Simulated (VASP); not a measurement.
# WC (P-6m2) in VASP: a series of runs

The runs below take WC through single point, with PBE.

Program: VASP 6.6.1. These are calculated values, not measurements. Logs are shortened: lines on timing, memory, paths and dates and some standing lists are left out, and cuts for length are marked.

### 1 The cell of the first run

The structure is hexagonal, space group P-6m2 (No. 187). Conventional cell: a = 2.906 Å, b = 2.906 Å, c = 2.837 Å, α = 90.00°, β = 90.00°, γ = 120.00°. W (site symmetry -6m2) has 6 C at 2.20 Å and 8 W at 2.84 to 2.91 Å within 3.0 Å. Within 3.0 Å of C (site symmetry -6m2) lie 6 W at 2.20 Å and 8 C at 2.84 to 2.91 Å.

### 2 Single point, PBE

Contents of INCAR:

```
ALGO = Normal
EDIFF = 1E-6
ENCUT = 600
GGA = PE
GGA_COMPAT = F
ISIF = 2
ISMEAR = 1
LASPH = T
LCHARG = T
LELF = T
LREAL = F
LVHAR = T
LWAVE = F
NBANDS = 16
NELM = 120
PREC = Accurate
SIGMA = 0.1
```

Contents of KPOINTS:

```
k-points
0
Gamma
  14 14 12
```

Contents of POSCAR:

```
WC
1.0
    2.9065000000      0.0000000000      0.0000000000
   -1.4532500000      2.5171000000      0.0000000000
    0.0000000000      0.0000000000      2.8366000000
W C
1 1
Direct
    0.0000000000      0.0000000000      0.0000000000
    0.6666666667      0.3333333333      0.5000000000
```

Potentials or basis: VASP PAW PBE potentials, release 64 (W_sv, C).

Launch:

```console
$ cat potpaw_PBE.64/W_sv/POTCAR potpaw_PBE.64/C/POTCAR > POTCAR
$ mpirun -np 1 vasp_std > vasp.out
```

OUTCAR:

```text
EDIFF = 1E-6
   ENCUT = 600
   GGA = PE
   ISIF = 2
   ISMEAR = 1
   LASPH = T
   LREAL = F
   NELM = 120
   PREC = Accurate

 ion  position               nearest neighbor table
   1  0.000  0.000  0.000-   2 2.20   2 2.20   2 2.20   2 2.20   2 2.20   2 2.20
   2  0.667  0.333  0.500-   1 2.20   1 2.20   1 2.20   1 2.20   1 2.20   1 2.20

  LATTYP: Found a hexagonal cell.
 ALAT       =     2.9065000000
 C/A-ratio  =     0.9759504559

  Lattice vectors:

 A1 = (   2.9065000000,   0.0000000000,   0.0000000000)
 A2 = (  -1.4532500000,   2.5171000000,   0.0000000000)
 A3 = (   0.0000000000,   0.0000000000,   2.8366000000)

Analysis of symmetry for initial positions (statically):
=====================================================================
 Subroutine PRICEL returns:
 Original cell was already a primitive cell.

 Routine SETGRP: Setting up the symmetry group for a
 hexagonal supercell.

 Subroutine GETGRP returns: Found 12 space group operations
 (whereof 12 operations were pure point group operations)
 out of a pool of 24 trial point group operations.

The static configuration has the point symmetry D_3h.

Analysis of symmetry for dynamics (positions and initial velocities):
=====================================================================
 Subroutine PRICEL returns:
 Original cell was already a primitive cell.

 Routine SETGRP: Setting up the symmetry group for a
 hexagonal supercell.

 Subroutine GETGRP returns: Found 12 space group operations
 (whereof 12 operations were pure point group operations)
 out of a pool of 24 trial point group operations.

The dynamic configuration has the point symmetry D_3h.

 Subroutine INISYM returns: Found 12 space group operations
 (whereof 12 operations are pure point group operations),
 and found     1 'primitive' translations

----------------------------------------------------------------------------------------

                                     Primitive cell

  volume of cell :      20.7524

  direct lattice vectors                    reciprocal lattice vectors
     2.906500000  0.000000000  0.000000000     0.344056425  0.198641294  0.000000000
    -1.453250000  2.517100000  0.000000000     0.000000000  0.397282587  0.000000000
     0.000000000  0.000000000  2.836600000     0.000000000  0.000000000  0.352534725

  length of vectors
     2.906500000  2.906497544  2.836600000     0.397282251  0.397282587  0.352534725

  position of ions in fractional coordinates (direct lattice)
     0.000000000  0.000000000  0.000000000
     0.666666667  0.333333333  0.500000000

  ion indices of the primitive-cell ions
   primitive index   ion index
                 1           1
                 2           2

----------------------------------------------------------------------------------------

 KPOINTS: k-points

Automatic generation of k-mesh.
 Grid dimensions read from file:
 generate k-points for:   14   14   12

 Generating k-lattice:

  Cartesian coordinates                     Fractional coordinates (reciprocal lattice)
     0.024575459  0.014188664  0.000000000     0.071428571  0.000000000  0.000000000
     0.000000000  0.028377328  0.000000000     0.000000000  0.071428571  0.000000000
     0.000000000  0.000000000  0.029377894     0.000000000  0.000000000  0.083333333

  Length of vectors
     0.028377304  0.028377328  0.029377894

  Shift w.r.t. Gamma in fractional coordinates (k-lattice)
     0.000000000  0.000000000  0.000000000

 Subroutine IBZKPT returns following result:
 ===========================================

 Found    168 irreducible k-points:

 Following reciprocal coordinates:
            Coordinates               Weight
  0.000000  0.000000  0.000000      1.000000
  0.071429  0.000000  0.000000      6.000000
  0.142857  0.000000  0.000000      6.000000
  0.214286  0.000000  0.000000      6.000000
  0.285714  0.000000  0.000000      6.000000
  0.357143  0.000000  0.000000      6.000000
[... 16 lines left out ...]
  0.285714  0.285714  0.000000      6.000000
  0.357143  0.285714  0.000000      6.000000
 [... further k-points ...]
   k-points           NKPTS =    168   k-points in BZ     NKDIM =    168   number of bands    NBANDS=     16
   number of dos      NEDOS =    301   number of ions     NIONS =      2
   total plane-waves  NPLWV =  13824
   dimension x,y,z NGX =    24 NGY =   24 NGZ =   24
   dimension x,y,z NGXF=    48 NGYF=   48 NGZF=   48
   ions per type =               1   1
   NGX,Y,Z   is equivalent  to a cutoff of  13.73, 13.73, 14.07 a.u.
   NGXF,Y,Z  is equivalent  to a cutoff of  27.46, 27.46, 28.13 a.u.
 SYSTEM =  unknown system
   PREC   = accura    normal or accurate (medium, high low for compatibility)
   ISTART =      0    job   : 0-new  1-cont  2-samecut
   ICHARG =      2    charge: 1-file 2-atom 10-const
   ISPIN  =      1    spin polarized calculation?
   LNONCOLLINEAR =      F non collinear calculations
   LSORBIT =      F    spin-orbit coupling
   LASPH  =      T    aspherical Exc in radial PAW
   ENCUT  =  600.0 eV  44.10 Ry    6.64 a.u.   5.81  5.80  5.67*2*pi/ulx,y,z
   NELM   =    120;   NELMIN=  2; NELMDL= -5     # of ELM steps
   EDIFF  = 0.1E-05   stopping-criterion for ELM
   LREAL  =      F    real-space projection
   EDIFFG = 0.1E-04   stopping-criterion for IOM
   NSW    =      0    number of steps for IOM
   IBRION =     -1    ionic relax: 0-MD 1-quasi-New 2-CG
   NFREE  =      0    steps in history (QN), initial steepest desc. (CG)
   ISIF   =      2    stress and relaxation
   ISYM   =      2    0-nonsym 1-usesym 2-fastsym
   POTIM  = 0.5000    time-step for ionic-motion
   TEBEG  =    0.0;   TEEND  =   0.0 temperature during run
   PSTRESS=    0.0 pullay stress
   NELECT =      18.0000    total number of electrons
   NUPDOWN=      -1.0000    fix difference up-down
   EMIN   =  10.00;   EMAX   =-10.00  energy-range for DOS
   EFERMI =   0.00;   METHOD = LEGACY
   ISMEAR =     1;   SIGMA  =   0.10  broadening in eV -4-tet -1-fermi 0-gaus
   EFERMI_NEDOS =   21; number of points for ismear=-14 and -15
   IALGO  =     38    algorithm
   IMIX   =      4    mixing-type and parameters
     AMIX     =   0.40;   BMIX     =  1.00
     AMIX_MAG =   1.60;   BMIX_MAG =  1.00
  volume/ion in A,a.u.               =      10.38        70.02
  Fermi-wavevector in a.u.,A,eV,Ry     =   1.561263  2.950359 33.164769  2.437542
  Thomas-Fermi vector in A             =   2.664354
   LORBIT       =      0    0 simple, 1 ext, 2 COOP (PROOUT), +10 PAW based schemes
   GGA     = PE    functional components
   LHFCALC =     F    Hartree Fock is set to
   AEXX    =    0.0000 exact exchange contribution
   IVDW    =     0    specifies the selected vdW correction
   LEPSILON=     F    determine dielectric tensor
   LRPA    =     F    only Hartree local field effects (RPA)
 non-spin polarized calculation
 Methfessel and Paxton  Order N= 1 SIGMA  =   0.10
  energy-cutoff  :      600.00
  volume of cell :       20.75
 maximum number of plane-waves:       704
 NGX is ok and might be reduce to    24

 number of electron      18.0000000 magnetization

 Free energy of the ion-electron system (eV)
  ---------------------------------------------------
  ext. energy  EPLUGINS =         0.00000000
  ---------------------------------------------------
  free energy    TOTEN  =       -22.44261036 eV

  energy without entropy =      -22.44259912  energy(sigma->0) =      -22.44260661

 E-fermi :  11.0544     XC(G=0): -13.8002

 val. band max:       11.0494617962   @ k =   0.4286   0.0714   0.5000
 cond. band min:      11.1410438771   @ k =   0.3571   0.2143   0.0000
 fundamental gap:      0.0915820809
 Fermi energy:        11.0544380092

 k-point     1 :       0.0000    0.0000    0.0000
  band No.  band energies     occupation
      1     -62.9262      2.00000
      2     -26.9062      2.00000
      3     -26.8051      2.00000
      4     -26.8051      2.00000
      5      -3.3733      2.00000
      6       6.7658      2.00000
[... 8 lines left out ...]
     15      25.4230      0.00000
     16      27.8156      0.00000

 k-point     2 :       0.0714    0.0000    0.0000
  band No.  band energies     occupation
      1     -62.9233      2.00000
      2     -26.9007      2.00000
      3     -26.8476      2.00000
      4     -26.8147      2.00000
      5      -3.2391      2.00000
      6       6.8084      2.00000
[... 8 lines left out ...]
     15      25.1430      0.00000
     16      28.0985      0.00000

 k-point     3 :       0.1429    0.0000    0.0000
  band No.  band energies     occupation
      1     -62.9152      2.00000
      2     -26.9654      2.00000
      3     -26.8854      2.00000
      4     -26.8415      2.00000
      5      -2.8537      2.00000
      6       6.5951      2.00000
[... 8 lines left out ...]
     15      24.8005      0.00000
     16      28.8938      0.00000

 k-point     4 :       0.2143    0.0000    0.0000
  band No.  band energies     occupation
      1     -62.9036      2.00000
      2     -27.1321      2.00000
      3     -26.8801      2.00000
      4     -26.8632      2.00000
      5      -2.2667      2.00000
      6       5.9241      2.00000
[... 8 lines left out ...]
     15      24.8569      0.00000
     16      29.4326      0.00000
[... 324 lines left out ...]
 k-point    22 :       0.3571    0.2143    0.0000
  band No.  band energies     occupation
      1     -62.8635      2.00000
      2     -27.5070      2.00000
      3     -27.1910      2.00000
      4     -26.7864      2.00000
      5       0.4296      2.00000
      6       4.3427      2.00000
[... 8 lines left out ...]
     15      25.8312      0.00000
     16      28.2125      0.00000

 k-point    23 :       0.2857    0.2857    0.0000
  band No.  band energies     occupation
      1     -62.8628      2.00000
      2     -27.4628      2.00000
      3     -27.2481      2.00000
      4     -26.7852      2.00000
      5       0.5001      2.00000
      6       4.4438      2.00000
[... 8 lines left out ...]
     15      26.5178      0.00000
     16      27.8362      0.00000

 k-point    24 :       0.3571    0.2857    0.0000
  band No.  band energies     occupation
      1     -62.8610      2.00000
      2     -27.4381      2.00000
      3     -27.3041      2.00000
      4     -26.7817      2.00000
      5       0.6789      2.00000
      6       4.4737      2.00000
[... 8 lines left out ...]
     15      26.2820      0.00000
     16      27.3047      0.00000

 [... further k-points ...]

------------------------ aborting loop because EDIFF is reached ----------------------------------------

  FORCE on cell =-STRESS in cart. coord.  units (eV):
  Direction    XX          YY          ZZ          XY          YZ          ZX
  --------------------------------------------------------------------------------------
  -------------------------------------------------------------------------------------
  Total        0.8599927      0.8599908      0.8903831     -0.0000000      0.0000000      0.0000000
  in kB       66.3951640     66.3950144     68.7414336     -0.0000000      0.0000000      0.0000000
  external PRESSURE =      67.1772040 kB  Pullay stress =       0.0000000 kB

 VOLUME and BASIS-vectors are now :
 -----------------------------------------------------------------------------
  energy-cutoff  :      600.00
  volume of cell :       20.75
      direct lattice vectors                 reciprocal lattice vectors
     2.906500000  0.000000000  0.000000000     0.344056425  0.198641294  0.000000000
    -1.453250000  2.517100000  0.000000000     0.000000000  0.397282587  0.000000000
     0.000000000  0.000000000  2.836600000     0.000000000  0.000000000  0.352534725

 POSITION                                       TOTAL-FORCE (eV/Angst)
 -----------------------------------------------------------------------------------
      0.00000      0.00000      0.00000         0.000000      0.000000      0.000000
      1.45325      0.83903      1.41830        -0.000000     -0.000000      0.000000
 -----------------------------------------------------------------------------------
    total drift:                                0.000000     -0.000011     -0.000000

  FREE ENERGIE OF THE ION-ELECTRON SYSTEM (eV)
  ---------------------------------------------------
  free  energy   TOTEN  =       -22.4426103621 eV

  energy  without entropy=      -22.4425991178  energy(sigma->0) =      -22.44260661
```

Wall time 55 s (1 thread of Intel Xeon 8481C, shared host); peak memory 0.19 GiB.

Results:

```yaml
Free_energy: -22.4426 eV
Pressure: 6.7 GPa
Band_gap_on_the_k_mesh: zero (bands 9 and 10 overlap by 1.26 eV)
```

Stress tensor (GPa, compression positive):
```
6.64 0.00 0.00
0.00 6.64 0.00
0.00 0.00 6.87
```

Caveat: the cell stands under pressure; spin-orbit coupling is left out, which moves the levels of the heavy elements.

### 3 Single point, PBE

Contents of INCAR:

```
PREC = Accurate
ENCUT = 600
EDIFF = 1E-6
ISMEAR = 1
SIGMA = 0.1
LREAL = F
LASPH = T
NELM = 120
ALGO = Normal
ISIF = 2
LWAVE = F
LCHARG = F
GGA = PE
NBANDS = 16
GGA_COMPAT = F
```

Contents of KPOINTS:

```
Automatic mesh
0
Gamma
  14 14 12
```

Contents of POSCAR:

```
WC
1.0
    2.9355650000      0.0000000000      0.0000000000
   -1.4677825000      2.5422710000      0.0000000000
    0.0000000000      0.0000000000      2.7807077737
W C
1 1
Direct
    0.0000000000      0.0000000000      0.0000000000
    0.6666666667      0.3333333333      0.5000000000
```

Potentials or basis: VASP PAW PBE potentials, release 64 (W_sv, C).

Launch:

```console
$ cat potpaw_PBE.64/W_sv/POTCAR potpaw_PBE.64/C/POTCAR > POTCAR
$ mpirun -np 1 vasp_std > vasp.out
```

OUTCAR:

```text
PREC = Accurate
   ENCUT = 600
   EDIFF = 1E-6
   ISMEAR = 1
   LREAL = F
   LASPH = T
   NELM = 120
   ISIF = 2
   GGA = PE

 ion  position               nearest neighbor table
   1  0.000  0.000  0.000-   2 2.19   2 2.19   2 2.19   2 2.19   2 2.19   2 2.19
   2  0.667  0.333  0.500-   1 2.19   1 2.19   1 2.19   1 2.19   1 2.19   1 2.19

  LATTYP: Found a hexagonal cell.
 ALAT       =     2.9355650000
 C/A-ratio  =     0.9472478973

  Lattice vectors:

 A1 = (   2.9355650000,   0.0000000000,   0.0000000000)
 A2 = (  -1.4677825000,   2.5422710000,   0.0000000000)
 A3 = (   0.0000000000,   0.0000000000,   2.7807077737)

Analysis of symmetry for initial positions (statically):
=====================================================================
 Subroutine PRICEL returns:
 Original cell was already a primitive cell.

 Routine SETGRP: Setting up the symmetry group for a
 hexagonal supercell.

 Subroutine GETGRP returns: Found 12 space group operations
 (whereof 12 operations were pure point group operations)
 out of a pool of 24 trial point group operations.

The static configuration has the point symmetry D_3h.

Analysis of symmetry for dynamics (positions and initial velocities):
=====================================================================
 Subroutine PRICEL returns:
 Original cell was already a primitive cell.

 Routine SETGRP: Setting up the symmetry group for a
 hexagonal supercell.

 Subroutine GETGRP returns: Found 12 space group operations
 (whereof 12 operations were pure point group operations)
 out of a pool of 24 trial point group operations.

The dynamic configuration has the point symmetry D_3h.

 Subroutine INISYM returns: Found 12 space group operations
 (whereof 12 operations are pure point group operations),
 and found     1 'primitive' translations
[... 110 lines left out ...]
   ISMEAR =     1;   SIGMA  =   0.10  broadening in eV -4-tet -1-fermi 0-gaus
   EFERMI_NEDOS =   21; number of points for ismear=-14 and -15
   IALGO  =     38    algorithm
   IMIX   =      4    mixing-type and parameters
     AMIX     =   0.40;   BMIX     =  1.00
     AMIX_MAG =   1.60;   BMIX_MAG =  1.00
  volume/ion in A,a.u.               =      10.38        70.02
  Fermi-wavevector in a.u.,A,eV,Ry     =   1.561263  2.950359 33.164769  2.437542
  Thomas-Fermi vector in A             =   2.664354
   LORBIT       =      0    0 simple, 1 ext, 2 COOP (PROOUT), +10 PAW based schemes
   GGA     = PE    functional components
   LHFCALC =     F    Hartree Fock is set to
   AEXX    =    0.0000 exact exchange contribution
   IVDW    =     0    specifies the selected vdW correction
   LEPSILON=     F    determine dielectric tensor
   LRPA    =     F    only Hartree local field effects (RPA)
 non-spin polarized calculation
 Methfessel and Paxton  Order N= 1 SIGMA  =   0.10
  energy-cutoff  :      600.00
  volume of cell :       20.75
 maximum number of plane-waves:       710
 NGX is ok and might be reduce to    24

 number of electron      18.0000004 magnetization

 Free energy of the ion-electron system (eV)
  ---------------------------------------------------
  ext. energy  EPLUGINS =         0.00000000
  ---------------------------------------------------
  free energy    TOTEN  =       -22.41324159 eV

  energy without entropy =      -22.41310138  energy(sigma->0) =      -22.41319486

 E-fermi :  11.0565     XC(G=0): -13.7918

 val. band max:       11.0433472175   @ k =   0.4286   0.0714   0.4167
 cond. band min:      11.0643555988   @ k =   0.0714  -0.0000   0.0000
 fundamental gap:      0.0210083813
 Fermi energy:        11.0564796686

 k-point     1 :       0.0000    0.0000    0.0000
  band No.  band energies     occupation
      1     -62.9125      2.00000
      2     -26.8348      2.00000
      3     -26.8348      2.00000
      4     -26.8200      2.00000
      5      -3.3826      2.00000
      6       6.7961      2.00000
[... 433 lines left out ...]
      3     -27.2938      2.00000
      4     -26.7097      2.00000
      5       0.5409      2.00000
      6       4.3966      2.00000
[... 8 lines left out ...]
     15      26.1807      0.00000
     16      27.1679      0.00000

 [... further k-points ...]

------------------------ aborting loop because EDIFF is reached ----------------------------------------

  FORCE on cell =-STRESS in cart. coord.  units (eV):
  Direction    XX          YY          ZZ          XY          YZ          ZX
  --------------------------------------------------------------------------------------
  -------------------------------------------------------------------------------------
  Total        0.0946470      0.0946467      2.9803309      0.0000000     -0.0000000      0.0000000
  in kB        7.3071551      7.3071386    230.0944689      0.0000000     -0.0000000      0.0000000
  external PRESSURE =      81.5695875 kB  Pullay stress =       0.0000000 kB

 VOLUME and BASIS-vectors are now :
 -----------------------------------------------------------------------------
  energy-cutoff  :      600.00
  volume of cell :       20.75
      direct lattice vectors                 reciprocal lattice vectors
     2.935565000  0.000000000  0.000000000     0.340649926  0.196674548  0.000000000
    -1.467782500  2.542271000  0.000000000     0.000000000  0.393349096  0.000000000
     0.000000000  0.000000000  2.780707774     0.000000000  0.000000000  0.359620673

 POSITION                                       TOTAL-FORCE (eV/Angst)
 -----------------------------------------------------------------------------------
      0.00000      0.00000      0.00000        -0.000000     -0.000000      0.000000
      1.46778      0.84742      1.39035         0.000000      0.000000      0.000000
 -----------------------------------------------------------------------------------
    total drift:                                0.000000     -0.000013     -0.000000

  FREE ENERGIE OF THE ION-ELECTRON SYSTEM (eV)
  ---------------------------------------------------
  free  energy   TOTEN  =       -22.4132415929 eV

  energy  without entropy=      -22.4131013829  energy(sigma->0) =      -22.41319486
```

Run time: 35 s. Hardware: 1 thread of Intel Xeon 8481C, shared host; peak memory 0.19 GiB.

Results:

```yaml
Free_energy: -22.4132 eV
Pressure: 8.2 GPa
Band_gap_on_the_k_mesh: zero (bands 9 and 10 overlap by 1.20 eV)
```

Caveat: the stress differs along the axes, from 1 to 23 GPa; spin-orbit coupling is left out, which moves the levels of the heavy elements.

The gap in the log of VASP goes by the Fermi energy; the results here count the filled bands.